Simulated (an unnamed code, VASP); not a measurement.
CoO in VASP and in the unnamed code

```
Co O
1.0
     1.50547    0.86918    2.43993
    -1.50547    0.86918    2.43993
     0.00000   -1.73837    2.43993
Co O
1 1
Direct
  0.00000 0.00000 0.00000
  0.50000 0.50000 0.50000
```

Alike in both runs: task single point; functional PBEsol; k mesh 18 × 18 × 18; occupations gaussian, width 0.05 eV; collinear spin; Hubbard terms Co d U = 3.0 eV.

```csv
,VASP,unnamed code
version,VASP 6.6.1,unnamed code
potentials or method,"VASP PAW PBE potentials, release 64 (Co, O)","scalar-relativistic, plane waves, PAW"
plane-wave cutoff (eV),520,420
valence electrons in the cell,15,23
```

|  | VASP | unnamed code | unnamed code less VASP |
| --- | --- | --- | --- |
| pressure (GPa) | -7.5 | 0.7 | +8.25 |
| traceless stress, the component that is largest in VASP (GPa) | -0.91 | -0.43 | +0.481 |
| net moment per atom (μB) | 1.50 | 1.50 | 0.000 |
| size of the moment on the site where the two differ most (μB) | 2.71 | 2.58 | -0.129 |

VASP's potentials were made for PBE, not for PBEsol. Site moments also hang on the region over which each program counts them. The programs project onto different local orbitals, so the same U acts differently, and such runs can settle in different states. VASP's potentials hold 15 valence electrons a cell and the unnamed code's 23, so a difference there can come from the potentials and not from the codes. The unnamed code's warnings: look outside group, minimisation memory short, negative dielectric reading.

How long it took:

|  | VASP | unnamed code |
| --- | --- | --- |
| wall time | not given | 122 s |
| run on | 1 core | 1 thread |
| processor | AMD EPYC 9R45 (Zen 5) | Intel Xeon 6975P-C (Granite Rapids) |
| launch command | `mpirun -np 1 vasp_std > vasp.out` | `dft run input.yaml --threads 1 --pin off --max-ram 2560MiB --backend cpu --events-out ev --progress --plain --runs-dir out` |

Each time is that of a single run on a host shared with other jobs, which can slow it. A run may also have computed things that aren't shown. The unnamed code was a development build. These times show the scale of the cost.
